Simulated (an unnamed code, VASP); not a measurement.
## One calculation of Pt, two programs

```
Pt
1.0
     2.80729    0.00000    0.00000
     0.00000    6.87644    0.00000
     0.00000    0.00000   24.72475
Pt
13
Direct
  0.50000 0.63832 0.31168
  0.00000 0.31184 0.33466
  0.50000 0.99043 0.36206
  0.00000 0.66978 0.40543
  0.50000 0.32598 0.43273
  0.00000 0.00321 0.46763
  0.50000 0.66667 0.50000
  0.00000 0.33013 0.53237
  0.50000 0.00735 0.56727
  0.00000 0.66356 0.59457
  0.50000 0.34290 0.63794
  0.00000 0.02149 0.66534
  0.50000 0.69501 0.68832
```

Alike in both runs: functional PBE; k mesh 12 × 5 × 1; occupations gaussian, width 0.1 eV; no spin polarisation.

The unnamed code relaxed the structure, and its values are those at the end. VASP's run is a single point on that final structure, the one shown.

|  | VASP | unnamed code |
| --- | --- | --- |
| version | VASP 6.6.1 | unnamed code |
| potentials or method | VASP PAW PBE potentials, release 64 (Pt) | scalar-relativistic, plane waves, PAW |
| plane-wave cutoff (eV) | 520 | 420 |
| valence electrons in the cell | 130 | 234 |

VASP gave:

```
gap on the k mesh at the Fermi level (eV) : none
rms of the force components (eV/Å)        : 0.012
```

What did the unnamed code give for the same quantities?

gap on the k mesh at the Fermi level (eV): none; rms of the force components (eV/Å): 0.009.

A gap of «none» marks a metal or a gap that the smearing closes. VASP's potentials hold 130 valence electrons a cell and the unnamed code's 234, so a difference there can come from the potentials and not from the codes. The unnamed code's warnings: xc potential rough in thin density.

Neither program's run includes spin-orbit coupling.

Cost of the runs:

- unnamed code: 170 s of wall time on 8 threads of an Arm Neoverse V2, started by `dft run input.yaml --threads 8 --pin off --max-ram 15360MiB --backend cpu --events-out ev --progress --plain --runs-dir out`.

Each run was timed once on a host shared with other jobs, which can slow it. The unnamed code's time covers its whole relaxation, of 5 steps. The unnamed code was a development build. These times show the scale of the cost.
